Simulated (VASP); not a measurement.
# TePtSe (P3m1) in VASP: notebook

The runs below take TePtSe through single point, with LDA.

Everything below comes from runs of VASP 6.6.1. Logs are shortened: lines on timing, memory, paths and dates and some standing lists are left out, and cuts for length are marked.

## (1) The cell of the first run

The structure is trigonal, space group P3m1 (No. 156). Conventional cell: a = 3.908 Å, b = 3.908 Å, c = 5.342 Å, α = 90.00°, β = 90.00°, γ = 120.00°. Pt (site symmetry 3m) has 3 Se at 2.59 Å and 3 Te at 2.65 Å within 3.4 Å. Within 3.6 Å of Se (site symmetry 3m) lie 3 Pt at 2.59 Å and 6 Te at 3.49 to 3.51 Å. Within 3.6 Å of Te (site symmetry 3m) lie 3 Pt at 2.65 Å and 6 Se at 3.49 to 3.51 Å.

## (2) Single point, LDA, collinear spin, zero start

The input, INCAR:

```
ALGO = Normal ; EDIFF = 1E-6
ENCUT = 500 ; GGA_COMPAT = False
ISIF = 2 ; ISMEAR = 0
ISPIN = 2 ; LASPH = True
LCHARG = False ; LMAXMIX = 4
LORBIT = 11 ; LREAL = False
LWAVE = False ; MAGMOM = 0 0 0
NBANDS = 22 ; NELM = 200
PREC = Accurate ; SIGMA = 0.05
```

The input, KPOINTS:

```
k-points
0
Gamma
  6 6 4
```

The input, POSCAR:

```
TePtSe
1.0
    3.9076679000      0.0000000000      0.0000000000
   -1.9538339500      3.3841396700      0.0000000000
    0.0000000000      0.0000000000      5.3424151500
Pt Se Te
1 1 1
Direct
    0.3333333333      0.6666666667      0.9924856600
    0.6666666667      0.3333333333      0.7548986700
    0.0000000000      0.0000000000      0.2526146700
```

Potentials or basis: VASP PAW LDA potentials, release 64 (Pt, Se, Te).

On the command line:

```
cat potpaw_LDA.64/Pt/POTCAR potpaw_LDA.64/Se/POTCAR potpaw_LDA.64/Te/POTCAR > POTCAR
mpirun -np 1 vasp_std > vasp.out
```

OUTCAR:

```text
EDIFF = 1E-6
   ENCUT = 500
   ISIF = 2
   ISMEAR = 0
   ISPIN = 2
   LASPH = True
   LORBIT = 11
   LREAL = False
   NELM = 200
   PREC = Accurate

 ion  position               nearest neighbor table
   1  0.333  0.667  0.992-   2 2.59   2 2.59   2 2.59   3 2.65   3 2.65   3 2.65
   2  0.667  0.333  0.755-   1 2.59   1 2.59   1 2.59
   3  0.000  0.000  0.253-   1 2.65   1 2.65   1 2.65

  LATTYP: Found a hexagonal cell.
 ALAT       =     3.9076679000
 C/A-ratio  =     1.3671620226

  Lattice vectors:

 A1 = (   3.9076679000,   0.0000000000,   0.0000000000)
 A2 = (  -1.9538339500,   3.3841396700,   0.0000000000)
 A3 = (   0.0000000000,   0.0000000000,   5.3424151500)

Analysis of symmetry for initial positions (statically):
=====================================================================
 Subroutine PRICEL returns:
 Original cell was already a primitive cell.

 Routine SETGRP: Setting up the symmetry group for a
 hexagonal supercell.

 Subroutine GETGRP returns: Found  6 space group operations
 (whereof  6 operations were pure point group operations)
 out of a pool of 24 trial point group operations.

The static configuration has the point symmetry C_3v.

Analysis of symmetry for dynamics (positions and initial velocities):
=====================================================================
 Subroutine PRICEL returns:
 Original cell was already a primitive cell.

 Routine SETGRP: Setting up the symmetry group for a
 hexagonal supercell.

 Subroutine GETGRP returns: Found  6 space group operations
 (whereof  6 operations were pure point group operations)
 out of a pool of 24 trial point group operations.

The dynamic configuration has the point symmetry C_3v.

Analysis of structural, dynamic, and magnetic symmetry:
=====================================================================
 Subroutine PRICEL returns:
 Original cell was already a primitive cell.

 Routine SETGRP: Setting up the symmetry group for a
 hexagonal supercell.

 Subroutine GETGRP returns: Found  6 space group operations
 (whereof  6 operations were pure point group operations)
 out of a pool of 24 trial point group operations.

The overall configuration has the point symmetry C_3v.

 Subroutine INISYM returns: Found  6 space group operations
 (whereof  6 operations are pure point group operations),
 and found     1 'primitive' translations

----------------------------------------------------------------------------------------
[... 119 lines left out ...]
   GGA     = CA    functional components
   LHFCALC =     F    Hartree Fock is set to
   AEXX    =    0.0000 exact exchange contribution
   IVDW    =     0    specifies the selected vdW correction
   LEPSILON=     F    determine dielectric tensor
   LRPA    =     F    only Hartree local field effects (RPA)
 spin polarized calculation
 Gauss-broadening in eV      SIGMA  =   0.05
  energy-cutoff  :      500.00
  volume of cell :       70.65
 maximum number of plane-waves:      1827
   NGX = 15   NGY = 15   NGZ = 19

 number of electron      22.0000001 magnetization      -0.0000008

 number of electron      22.0000001 magnetization       0.0000006

 Free energy of the ion-electron system (eV)
  ---------------------------------------------------
  ext. energy  EPLUGINS =         0.00000000
  ---------------------------------------------------
  free energy    TOTEN  =       -16.61495954 eV

  energy without entropy =      -16.61418572  energy(sigma->0) =      -16.61457263

 E-fermi :   6.9477     XC(G=0): -10.5485

 val. band max:        6.9139423984   @ k =   0.3333   0.0000   0.2500
 cond. band min:       7.0447505602   @ k =   0.1667   0.0000   0.2500
 fundamental gap:      0.1308081618
 Fermi energy:         6.9477002620

 spin component 1

 k-point     1 :       0.0000    0.0000    0.0000
  band No.  band energies     occupation
      1      -7.6991      1.00000
      2      -4.8057      1.00000
      3       0.3098      1.00000
      4       1.0995      1.00000
      5       1.0995      1.00000
      6       3.1911      1.00000
[... 589 lines left out ...]
     21      17.2318      0.00000
     22      18.2232      0.00000
 Fermi energy:         6.9477002620

 spin component 2

 k-point     1 :       0.0000    0.0000    0.0000
  band No.  band energies     occupation
      1      -7.6991      1.00000
      2      -4.8057      1.00000
      3       0.3098      1.00000
      4       1.0995      1.00000
      5       1.0995      1.00000
      6       3.1911      1.00000
[... 589 lines left out ...]
     21      17.2318      0.00000
     22      18.2232      0.00000

------------------------ aborting loop because EDIFF is reached ----------------------------------------

  FORCE on cell =-STRESS in cart. coord.  units (eV):
  Direction    XX          YY          ZZ          XY          YZ          ZX
  --------------------------------------------------------------------------------------
  -------------------------------------------------------------------------------------
  Total       -1.8023600     -1.8023600     -2.1783393      0.0000000     -0.0000000      0.0000000
  in kB      -40.8741335    -40.8741335    -49.4006372      0.0000000     -0.0000000      0.0000000
  external PRESSURE =     -43.7163014 kB  Pullay stress =       0.0000000 kB

 VOLUME and BASIS-vectors are now :
 -----------------------------------------------------------------------------
  energy-cutoff  :      500.00
  volume of cell :       70.65
      direct lattice vectors                 reciprocal lattice vectors
     3.907667900  0.000000000  0.000000000     0.255907110  0.147748039  0.000000000
    -1.953833950  3.384139670  0.000000000     0.000000000  0.295496078  0.000000000
     0.000000000  0.000000000  5.342415150     0.000000000  0.000000000  0.187181260

 POSITION                                       TOTAL-FORCE (eV/Angst)
 -----------------------------------------------------------------------------------
     -0.00000      2.25609      5.30227         0.000000     -0.000000     -0.051981
      1.95383      1.12805      4.03298         0.000000      0.000000      0.140730
      0.00000      0.00000      1.34957        -0.000000      0.000000     -0.088748
 -----------------------------------------------------------------------------------
    total drift:                               -0.000000      0.000000     -0.000873

  FREE ENERGIE OF THE ION-ELECTRON SYSTEM (eV)
  ---------------------------------------------------
  free  energy   TOTEN  =       -16.6149595417 eV

  energy  without entropy=      -16.6141857212  energy(sigma->0) =      -16.61457263

 total charge

# of ion       s       p       d       tot
------------------------------------------
    1        0.669   0.635   8.063   9.367
    2        1.487   2.207   0.053   3.748
    3        1.407   1.859   0.074   3.340
--------------------------------------------------
tot          3.563   4.702   8.190  16.455

 magnetization (x)

# of ion       s       p       d       tot
------------------------------------------
    1        0.000   0.000   0.000   0.000
    2        0.000  -0.000  -0.000  -0.000
    3        0.000  -0.000  -0.000  -0.000
--------------------------------------------------
tot          0.000  -0.000   0.000   0.000
```

Run time: 71 s. Hardware: 1 thread of Intel Xeon 8481C, shared host; peak memory 0.21 GiB.

What came out:

- Free energy: -16.6150 eV
- Pressure: -4.4 GPa
- Largest force: 0.141 eV/Å
- Band gap on the k mesh: zero (filled and empty bands overlap)
- Net moment: 0.00 μB per cell
- Valence electrons inside the program's atomic spheres: Pt 9.37; Se 3.75; Te 3.34

Forces on the atoms (eV/Å):
```
Pt   0.000  0.000 -0.052
Se   0.000  0.000  0.141
Te   0.000  0.000 -0.089
```

Levels at points of the mesh, in eV from the Fermi level:
Spin up:
| k point | band 8 | band 9 | band 10 | band 11 | band 12 | band 13 | band 14 | band 15 |
| --- | --- | --- | --- | --- | --- | --- | --- | --- |
| (0.00, 0.00, 0.00) | -2.58 | -0.76 | -0.76 | 0.68 | 1.41 | 1.41 | 2.96 | 4.27 |
| (0.50, 0.00, 0.00) | -3.39 | -3.23 | -3.16 | -2.86 | 0.38 | 2.20 | 4.02 | 5.35 |
| (0.00, 0.00, 0.50) | -2.71 | -1.61 | -1.17 | -1.17 | 2.18 | 2.18 | 4.35 | 5.82 |
| (0.50, 0.00, 0.50) | -3.37 | -3.14 | -2.52 | -1.14 | 0.85 | 1.28 | 3.81 | 4.38 |
Spin down:
| k point | band 8 | band 9 | band 10 | band 11 | band 12 | band 13 | band 14 | band 15 |
| --- | --- | --- | --- | --- | --- | --- | --- | --- |
| (0.00, 0.00, 0.00) | -2.58 | -0.76 | -0.76 | 0.68 | 1.41 | 1.41 | 2.96 | 4.27 |
| (0.50, 0.00, 0.00) | -3.39 | -3.23 | -3.16 | -2.86 | 0.38 | 2.20 | 4.02 | 5.35 |
| (0.00, 0.00, 0.50) | -2.71 | -1.61 | -1.17 | -1.17 | 2.18 | 2.18 | 4.35 | 5.82 |
| (0.50, 0.00, 0.50) | -3.37 | -3.14 | -2.52 | -1.14 | 0.85 | 1.28 | 3.81 | 4.38 |

Caveat: the cell stands under tension; spin-orbit coupling is left out, which moves the levels of the heavy elements.

## (3) Single point, LDA, collinear spin

The input, INCAR:

```
ALGO = Normal ; EDIFF = 1E-6
ENCUT = 500 ; GGA_COMPAT = F
ISIF = 2 ; ISMEAR = 0
ISPIN = 2 ; LASPH = T
LCHARG = T ; LELF = T
LMAXMIX = 4 ; LORBIT = 11
LREAL = F ; LVHAR = T
LWAVE = F ; MAGMOM = 4 0 0
NBANDS = 22 ; NELM = 200
PREC = Accurate ; SIGMA = 0.05
```

KPOINTS is that of step 2.

POSCAR is that of step 2.

Potentials or basis: VASP PAW LDA potentials, release 64 (Pt, Se, Te).

On the command line:

```
cat potpaw_LDA.64/Pt/POTCAR potpaw_LDA.64/Se/POTCAR potpaw_LDA.64/Te/POTCAR > POTCAR
mpirun -np 1 vasp_std > vasp.out
```

OUTCAR:

```text
EDIFF = 1E-6
   ENCUT = 500
   ISIF = 2
   ISMEAR = 0
   ISPIN = 2
   LASPH = T
   LORBIT = 11
   LREAL = F
   NELM = 200
   PREC = Accurate

 ion  position               nearest neighbor table
   1  0.333  0.667  0.992-   2 2.59   2 2.59   2 2.59   3 2.65   3 2.65   3 2.65
   2  0.667  0.333  0.755-   1 2.59   1 2.59   1 2.59
   3  0.000  0.000  0.253-   1 2.65   1 2.65   1 2.65

  LATTYP: Found a hexagonal cell.
 ALAT       =     3.9076679000
 C/A-ratio  =     1.3671620226

  Lattice vectors:

 A1 = (   3.9076679000,   0.0000000000,   0.0000000000)
 A2 = (  -1.9538339500,   3.3841396700,   0.0000000000)
 A3 = (   0.0000000000,   0.0000000000,   5.3424151500)

Analysis of symmetry for initial positions (statically):
=====================================================================
 Subroutine PRICEL returns:
 Original cell was already a primitive cell.

 Routine SETGRP: Setting up the symmetry group for a
[... 804 lines left out ...]
      6       3.1912      1.00000
[... 589 lines left out ...]
     21      17.2317      0.00000
     22      18.2232      0.00000

------------------------ aborting loop because EDIFF is reached ----------------------------------------

  FORCE on cell =-STRESS in cart. coord.  units (eV):
  Direction    XX          YY          ZZ          XY          YZ          ZX
  --------------------------------------------------------------------------------------
  -------------------------------------------------------------------------------------
  Total       -1.8011601     -1.8011601     -2.1775947      0.0000000      0.0000000      0.0000000
  in kB      -40.8469222    -40.8469221    -49.3837504      0.0000000      0.0000000      0.0000000
  external PRESSURE =     -43.6925316 kB  Pullay stress =       0.0000000 kB

 VOLUME and BASIS-vectors are now :
 -----------------------------------------------------------------------------
  energy-cutoff  :      500.00
  volume of cell :       70.65
      direct lattice vectors                 reciprocal lattice vectors
     3.907667900  0.000000000  0.000000000     0.255907110  0.147748039  0.000000000
    -1.953833950  3.384139670  0.000000000     0.000000000  0.295496078  0.000000000
     0.000000000  0.000000000  5.342415150     0.000000000  0.000000000  0.187181260

 POSITION                                       TOTAL-FORCE (eV/Angst)
 -----------------------------------------------------------------------------------
     -0.00000      2.25609      5.30227        -0.000000     -0.000000     -0.051826
      1.95383      1.12805      4.03298         0.000000     -0.000000      0.140840
      0.00000      0.00000      1.34957        -0.000000      0.000000     -0.089014
 -----------------------------------------------------------------------------------
    total drift:                               -0.000000      0.000000     -0.000198

  FREE ENERGIE OF THE ION-ELECTRON SYSTEM (eV)
  ---------------------------------------------------
  free  energy   TOTEN  =       -16.6149596467 eV

  energy  without entropy=      -16.6141855871  energy(sigma->0) =      -16.61457262

 total charge

# of ion       s       p       d       tot
------------------------------------------
    1        0.669   0.635   8.063   9.367
    2        1.487   2.207   0.053   3.748
    3        1.407   1.859   0.074   3.340
--------------------------------------------------
tot          3.563   4.702   8.190  16.455

 magnetization (x)

# of ion       s       p       d       tot
------------------------------------------
    1       -0.000  -0.000   0.000  -0.000
    2       -0.000  -0.000  -0.000  -0.000
    3       -0.000   0.000  -0.000  -0.000
--------------------------------------------------
tot         -0.000  -0.000   0.000  -0.000
```

OSZICAR:

```text
N       E                     dE             d eps       ncg     rms          rms(c)
DAV:   1     0.971140871333E+02    0.97114E+02   -0.88594E+03  2112   0.819E+02
DAV:   2    -0.109921196016E+02   -0.10811E+03   -0.10339E+03  2494   0.170E+02
DAV:   3    -0.157959368445E+02   -0.48038E+01   -0.47638E+01  2614   0.350E+01
DAV:   4    -0.158441214526E+02   -0.48185E-01   -0.48178E-01  2476   0.396E+00
DAV:   5    -0.158450063614E+02   -0.88491E-03   -0.88490E-03  2660   0.507E-01    0.176E+01
DAV:   6    -0.167997131805E+02   -0.95471E+00   -0.35175E+00  2304   0.134E+01    0.872E+00
DAV:   7    -0.166571765861E+02    0.14254E+00   -0.74305E-01  2226   0.719E+00    0.391E+00
DAV:   8    -0.166193852130E+02    0.37791E-01   -0.76144E-02  2616   0.176E+00    0.158E+00
DAV:   9    -0.166164973012E+02    0.28879E-02   -0.94678E-03  2436   0.593E-01    0.558E-01
DAV:  10    -0.166151404547E+02    0.13568E-02   -0.90506E-04  2586   0.213E-01    0.220E-01
DAV:  11    -0.166149630365E+02    0.17742E-03   -0.13716E-04  2478   0.653E-02    0.111E-01
DAV:  12    -0.166149616729E+02    0.13636E-05   -0.24125E-05  2620   0.255E-02    0.441E-02
DAV:  13    -0.166149598338E+02    0.18391E-05   -0.42368E-06  2418   0.109E-02    0.921E-03
DAV:  14    -0.166149596467E+02    0.18705E-06   -0.48936E-07  1712   0.412E-03
   1 F= -.16614960E+02 E0= -.16614573E+02  d E =-.774060E-03  mag=     0.0000
```

stdout:

```text
POSCAR found type information on POSCAR PtSeTe
 POSCAR found :  3 types and       3 ions
 scaLAPACK will be used
 LDA part: xc-table for (Slater(with rela. corr.)+CA(PZ))
 , standard interpolation
 POSCAR, INCAR and KPOINTS ok, starting setup
 FFT: planning ... GRIDC
 FFT: planning ... GRID_SOFT
 FFT: planning ... GRID
 WAVECAR not read
 entering main loop
```

Run time: 51 s. Hardware: 1 thread of Intel Xeon (Emerald Rapids), shared host; peak memory 0.21 GiB.

Results:

* Free energy: -16.6150 eV
* Pressure: -4.4 GPa
* Largest force: 0.141 eV/Å
* Band gap on the k mesh: zero (filled and empty bands overlap)
* Net moment: 0.00 μB per cell
* Valence electrons inside the program's atomic spheres: Pt 9.37; Se 3.75; Te 3.34

Forces on the atoms (eV/Å):
```
Pt   0.000  0.000 -0.052
Se   0.000  0.000  0.141
Te   0.000  0.000 -0.089
```

Caveat: the cell stands under tension; spin-orbit coupling is left out, which moves the levels of the heavy elements.

The gap in the log of VASP goes by the Fermi energy; the results here count the filled bands.